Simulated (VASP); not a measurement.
# Dy3TaF2 (P-6m2) in VASP: further runs

Runs on Dy3TaF2. Level: PBE. Tasks: relaxation of cell and atoms, single point.

All numbers are computed with VASP 6.6.1; they aren't measurements. Logs are shortened: lines on timing, memory, paths and dates and some standing lists are left out, and cuts for length are marked.

## (1) The cell of the first run

The structure is hexagonal, space group P-6m2 (No. 187). The conventional cell has a = 5.298 Å, b = 5.298 Å, c = 5.792 Å, α = 90.00°, β = 90.00°, γ = 120.00°. Within 3.8 Å of Dy (site symmetry -6m2) lie 2 Ta at 2.90 Å and 3 Dy at 3.06 Å and 6 F at 3.32 Å. Within 3.8 Å of Dy (site symmetry -6m2) lie 2 Dy at 2.90 Å and 3 Ta at 3.06 Å and 6 F at 3.45 Å. Within 3.8 Å of Dy (site symmetry -6m2) lie 5 Dy at 2.90 to 3.06 Å and 6 F at 3.32 Å. Within 3.8 Å of Ta (site symmetry -6m2) lie 5 Dy at 2.90 to 3.06 Å and 6 F at 3.45 Å. F (site symmetry 3m) has 2 F at 2.60 to 3.19 Å and 9 Dy at 3.32 to 3.45 Å and 3 Ta at 3.45 Å within 3.5 Å.

The cell was built from a structure type or drawn by symmetry, and may not be a known phase.

## (2) Relaxation of cell and atoms, PBE

File INCAR:

```
ALGO = Normal
EDIFF = 1E-7
EDIFFG = -0.04
ENCUT = 600
GGA = PE
GGA_COMPAT = False
IBRION = 2
ISIF = 3
ISMEAR = 0
LASPH = True
LCHARG = False
LMAXMIX = 6
LREAL = False
LWAVE = False
NELM = 200
NELMIN = 4
NSW = 90
PREC = Accurate
SIGMA = 0.1
```

File KPOINTS:

```
k-points
0
Gamma
  6 6 4
```

File POSCAR:

```
Dy3TaF2
1.0
    5.2984854804      0.0000000000      0.0000000000
   -2.6492427402      4.5886230276      0.0000000000
    0.0000000000      0.0000000000      5.7921140925
Dy Ta F
3 1 2
Direct
    0.6666666667      0.3333333333      0.5000000000
    0.0000000000      0.0000000000      0.0000000000
    0.0000000000      0.0000000000      0.5000000000
    0.6666666667      0.3333333333      0.0000000000
    0.3333333333      0.6666666667      0.2751307674
    0.3333333333      0.6666666667      0.7248692326
```

Potentials or basis: VASP PAW PBE potentials, release 64 (Dy_3, Ta_pv, F), 4f in core.

Launch:

```bash
cat potpaw_PBE.64/Dy_3/POTCAR potpaw_PBE.64/Ta_pv/POTCAR potpaw_PBE.64/F/POTCAR > POTCAR
mpirun -np 1 vasp_std > vasp.out
```

OUTCAR:

```text
EDIFF = 1E-7
   EDIFFG = -0.04
   ENCUT = 600
   GGA = PE
   IBRION = 2
   ISIF = 3
   ISMEAR = 0
   LASPH = True
   LREAL = False
   NELM = 200
   NELMIN = 4
   NSW = 90
   PREC = Accurate

 ion  position               nearest neighbor table
   1  0.667  0.333  0.500-   4 2.90   4 2.90   3 3.06   3 3.06   3 3.06
   2  0.000  0.000  0.000-   3 2.90   3 2.90   4 3.06   4 3.06   4 3.06
   3  0.000  0.000  0.500-   2 2.90   2 2.90   1 3.06   1 3.06   1 3.06
   4  0.667  0.333  0.000-   1 2.90   1 2.90   2 3.06   2 3.06   2 3.06
   5  0.333  0.667  0.275-
   6  0.333  0.667  0.725-

  LATTYP: Found a hexagonal cell.
 ALAT       =     5.2984854804
 C/A-ratio  =     1.0931640964

  Lattice vectors:

 A1 = (   5.2984854804,   0.0000000000,   0.0000000000)
 A2 = (  -2.6492427402,   4.5886230276,   0.0000000000)
 A3 = (   0.0000000000,   0.0000000000,   5.7921140925)

Analysis of symmetry for initial positions (statically):
=====================================================================
 Subroutine PRICEL returns:
 Original cell was already a primitive cell.

 Routine SETGRP: Setting up the symmetry group for a
 hexagonal supercell.

 Subroutine GETGRP returns: Found 12 space group operations
 (whereof 12 operations were pure point group operations)
 out of a pool of 24 trial point group operations.

The static configuration has the point symmetry D_3h.

Analysis of symmetry for dynamics (positions and initial velocities):
=====================================================================
 Subroutine PRICEL returns:
 Original cell was already a primitive cell.

 Routine SETGRP: Setting up the symmetry group for a
 hexagonal supercell.

 Subroutine GETGRP returns: Found 12 space group operations
 (whereof 12 operations were pure point group operations)
 out of a pool of 24 trial point group operations.

The dynamic configuration has the point symmetry D_3h.

 Subroutine INISYM returns: Found 12 space group operations
 (whereof 12 operations are pure point group operations),
 and found     1 'primitive' translations

----------------------------------------------------------------------------------------

                                     Primitive cell

  volume of cell :     140.8222

  direct lattice vectors                    reciprocal lattice vectors
     5.298485480  0.000000000  0.000000000     0.188733177  0.108965151  0.000000000
    -2.649242740  4.588623028  0.000000000     0.000000000  0.217930302  0.000000000
     0.000000000  0.000000000  5.792114093     0.000000000  0.000000000  0.172648533

  length of vectors
     5.298485480  5.298485480  5.792114093     0.217930302  0.217930302  0.172648533

  position of ions in fractional coordinates (direct lattice)
     0.666666667  0.333333333  0.500000000
     0.000000000  0.000000000  0.000000000
     0.000000000  0.000000000  0.500000000
     0.666666667  0.333333333  0.000000000
     0.333333333  0.666666667  0.275130767
     0.333333333  0.666666667  0.724869233

  ion indices of the primitive-cell ions
   primitive index   ion index
                 1           1
                 2           2
                 3           3
                 4           4
                 5           5
                 6           6

----------------------------------------------------------------------------------------

 KPOINTS: k-points

Automatic generation of k-mesh.
 Grid dimensions read from file:
 generate k-points for:    6    6    4

 Generating k-lattice:

  Cartesian coordinates                     Fractional coordinates (reciprocal lattice)
     0.031455530  0.018160858  0.000000000     0.166666667 -0.000000000  0.000000000
     0.000000000  0.036321717  0.000000000     0.000000000  0.166666667  0.000000000
     0.000000000  0.000000000  0.043162133     0.000000000  0.000000000  0.250000000

  Length of vectors
     0.036321717  0.036321717  0.043162133

  Shift w.r.t. Gamma in fractional coordinates (k-lattice)
     0.000000000  0.000000000  0.000000000

 Subroutine IBZKPT returns following result:
 ===========================================

 Found     21 irreducible k-points:

 Following reciprocal coordinates:
            Coordinates               Weight
  0.000000  0.000000  0.000000      1.000000
  0.166667  0.000000  0.000000      6.000000
  0.333333  0.000000  0.000000      6.000000
  0.500000  0.000000  0.000000      3.000000
  0.166667  0.166667  0.000000      6.000000
  0.333333  0.166667  0.000000     12.000000
[... 13 lines left out ...]
  0.333333  0.166667  0.500000     12.000000
  0.333333  0.333333  0.500000      2.000000
   k-points           NKPTS =     21   k-points in BZ     NKDIM =     21   number of bands    NBANDS=     31
   number of dos      NEDOS =    301   number of ions     NIONS =      6
   total plane-waves  NPLWV =  84672
   dimension x,y,z NGX =    42 NGY =   42 NGZ =   48
   dimension x,y,z NGXF=    84 NGYF=   84 NGZF=   96
   ions per type =               3   1   2
   NGX,Y,Z   is equivalent  to a cutoff of  13.18, 13.18, 13.78 a.u.
   NGXF,Y,Z  is equivalent  to a cutoff of  26.36, 26.36, 27.55 a.u.
 SYSTEM =  unknown system
   PREC   = accura    normal or accurate (medium, high low for compatibility)
   ISTART =      0    job   : 0-new  1-cont  2-samecut
   ICHARG =      2    charge: 1-file 2-atom 10-const
   ISPIN  =      1    spin polarized calculation?
   LNONCOLLINEAR =      F non collinear calculations
   LSORBIT =      F    spin-orbit coupling
   LASPH  =      T    aspherical Exc in radial PAW
   ENCUT  =  600.0 eV  44.10 Ry    6.64 a.u.  10.58 10.58 11.57*2*pi/ulx,y,z
   NELM   =    200;   NELMIN=  4; NELMDL= -5     # of ELM steps
   EDIFF  = 0.1E-06   stopping-criterion for ELM
   LREAL  =      F    real-space projection
   EDIFFG = -.4E-01   stopping-criterion for IOM
   NSW    =     90    number of steps for IOM
   IBRION =      2    ionic relax: 0-MD 1-quasi-New 2-CG
   NFREE  =      1    steps in history (QN), initial steepest desc. (CG)
   ISIF   =      3    stress and relaxation
   ISYM   =      2    0-nonsym 1-usesym 2-fastsym
   POTIM  = 0.5000    time-step for ionic-motion
   TEBEG  =    0.0;   TEEND  =   0.0 temperature during run
   PSTRESS=    0.0 pullay stress
   NELECT =      52.0000    total number of electrons
   NUPDOWN=      -1.0000    fix difference up-down
   EMIN   =  10.00;   EMAX   =-10.00  energy-range for DOS
   EFERMI =   0.00;   METHOD = LEGACY
   ISMEAR =     0;   SIGMA  =   0.10  broadening in eV -4-tet -1-fermi 0-gaus
   EFERMI_NEDOS =   21; number of points for ismear=-14 and -15
   IALGO  =     38    algorithm
   IMIX   =      4    mixing-type and parameters
     AMIX     =   0.40;   BMIX     =  1.00
     AMIX_MAG =   1.60;   BMIX_MAG =  1.00
  volume/ion in A,a.u.               =      23.47       158.39
  Fermi-wavevector in a.u.,A,eV,Ry     =   1.174498  2.219479 18.768489  1.379445
  Thomas-Fermi vector in A             =   2.310894
   LORBIT       =      0    0 simple, 1 ext, 2 COOP (PROOUT), +10 PAW based schemes
   GGA     = PE    functional components
   LHFCALC =     F    Hartree Fock is set to
   AEXX    =    0.0000 exact exchange contribution
   IVDW    =     0    specifies the selected vdW correction
   LEPSILON=     F    determine dielectric tensor
   LRPA    =     F    only Hartree local field effects (RPA)
 conjugate gradient relaxation of ions
 non-spin polarized calculation
 Gauss-broadening in eV      SIGMA  =   0.10
  energy-cutoff  :      600.00
  volume of cell :      140.82
 maximum number of plane-waves:      4751
   NGX = 21   NGY = 21   NGZ = 23

--------------------------------------- Ionic step        1  -------------------------------------------

 number of electron      52.0000024 magnetization

 Free energy of the ion-electron system (eV)
  ---------------------------------------------------
  ext. energy  EPLUGINS =         0.00000000
  ---------------------------------------------------
  free energy    TOTEN  =       -27.33455081 eV

  energy without entropy =      -27.28877006  energy(sigma->0) =      -27.31166043

------------------------ aborting loop because EDIFF is reached ----------------------------------------

  FORCE on cell =-STRESS in cart. coord.  units (eV):
  Direction    XX          YY          ZZ          XY          YZ          ZX
  --------------------------------------------------------------------------------------
  -------------------------------------------------------------------------------------
  Total       -0.6112207     -0.6112207      2.4600311      0.0000000      0.0000000      0.0000000
  in kB       -6.9540431     -6.9540431     27.9885208      0.0000000      0.0000000      0.0000000
  external PRESSURE =       4.6934782 kB  Pullay stress =       0.0000000 kB
[... 185 lines left out ...]
  energy  without entropy=      -27.3134475587  energy(sigma->0) =      -27.33896019

--------------------------------------- Ionic step        6  -------------------------------------------

 number of electron      52.0000010 magnetization

 Free energy of the ion-electron system (eV)
  ---------------------------------------------------
  ext. energy  EPLUGINS =         0.00000000
  ---------------------------------------------------
  free energy    TOTEN  =       -27.36403990 eV

  energy without entropy =      -27.31361062  energy(sigma->0) =      -27.33882526

 E-fermi :   2.3839     XC(G=0):  -9.8411

 val. band max:        2.3825036737   @ k =   0.3333   0.3333   0.0000
 cond. band min:       2.3870916494   @ k =   0.1667   0.0000   0.2500
 fundamental gap:      0.0045879757
 Fermi energy:         2.3838644960

 k-point     1 :       0.0000    0.0000    0.0000
  band No.  band energies     occupation
      1     -32.1146      2.00000
      2     -32.1146      2.00000
      3     -31.9331      2.00000
      4     -21.9349      2.00000
      5     -21.8504      2.00000
      6     -21.8504      2.00000
[... 736 lines left out ...]
  FREE ENERGIE OF THE ION-ELECTRON SYSTEM (eV)
  ---------------------------------------------------
  free  energy   TOTEN  =       -27.3640398992 eV

  energy  without entropy=      -27.3136106237  energy(sigma->0) =      -27.33882526

 reached required accuracy - stopping structural energy minimisation
```

It took 4.9 min on 1 thread of Intel Xeon 6975P-C (Granite Rapids), shared host; peak memory 0.35 GiB.

What came out:

```
Free energy                           : -27.3640 eV
Relaxed volume                        : 23.50 Å³/atom
Relaxed cell                          : a = 5.247 Å, b = 5.247 Å, c = 5.914 Å, α = 90.00°, β = 90.00°, γ = 120.00°
Space group after relaxing (to 0.1 Å) : P-6m2 (No. 187)
Energy gained by relaxing             : 4.9 meV/atom
Ionic steps                           : 6
Pressure after relaxing               : 0.2 GPa
Largest force after relaxing          : 0.035 eV/Å
Band gap on the k mesh                : zero (bands 26 and 27 overlap by 0.54 eV)
```

Forces on the atoms (eV/Å):
```
Dy   0.000  0.000  0.000
Dy   0.000  0.000  0.000
Dy   0.000  0.000  0.000
Ta   0.000  0.000  0.000
F    0.000  0.000 -0.035
F    0.000  0.000  0.035
```

Stress tensor (GPa, compression positive):
```
0.27 0.00 0.00
0.00 0.27 0.00
0.00 0.00 0.19
```

Step by step:
| step | energy change (eV) | largest force (eV/Å) | pressure (GPa) | volume (Å³) |
| --- | --- | --- | --- | --- |
| 1 | 0.0000 | 0.0169 | 0.47 | 140.82 |
| 2 | -0.0273 | 0.0942 | -0.03 | 142.20 |
| 3 | -0.0273 | 0.0959 | -0.05 | 142.23 |
| 4 | -0.0281 | 0.0842 | -0.02 | 142.11 |
| 5 | -0.0299 | 0.0473 | 0.07 | 141.74 |
| 6 | -0.0295 | 0.0348 | 0.24 | 141.00 |

Final structure:
```yaml
crystal:
  lattice:
    - [5.24677, 0.00000, 0.00000]
    - [-2.62338, 4.54383, 0.00000]
    - [0.00000, 0.00000, 5.91447]
  atoms:
    - { symbol: Dy, position: [0.66667, 0.33333, 0.50000] }
    - { symbol: Dy, position: [0.00000, 0.00000, 0.00000] }
    - { symbol: Dy, position: [0.00000, 0.00000, 0.50000] }
    - { symbol: Ta, position: [0.66667, 0.33333, 0.00000] }
    - { symbol: F, position: [0.33333, 0.66667, 0.28317] }
    - { symbol: F, position: [0.33333, 0.66667, 0.71683] }
```

Levels at points of the mesh, in eV from the Fermi level:
```csv
k point,band 22,band 23,band 24,band 25,band 26,band 27,band 28,band 29,band 30,band 31
"(0.00, 0.00, 0.00)",-1.28,-1.28,-0.92,-0.54,-0.04,0.63,0.63,1.52,1.52,1.90
"(0.50, 0.00, 0.00)",-1.50,-1.12,-0.96,-0.50,-0.20,-0.06,0.46,0.64,0.67,0.97
"(0.00, 0.00, 0.50)",-1.73,-0.08,-0.08,-0.06,-0.06,0.60,1.00,1.19,1.19,2.23
"(0.50, 0.00, 0.50)",-0.61,-0.59,-0.16,-0.16,-0.08,0.10,0.15,0.92,0.93,1.06
```

Caveat: spin-orbit coupling is left out, which moves the levels of the heavy elements; the 4f electrons are frozen in the core, so they carry no moment and show no levels; the run has no spin polarisation. With open d or f shells a metallic result of PBE can be an artefact of self-interaction; +U or a hybrid may open a gap.

(Continued in part 2 of 2.)
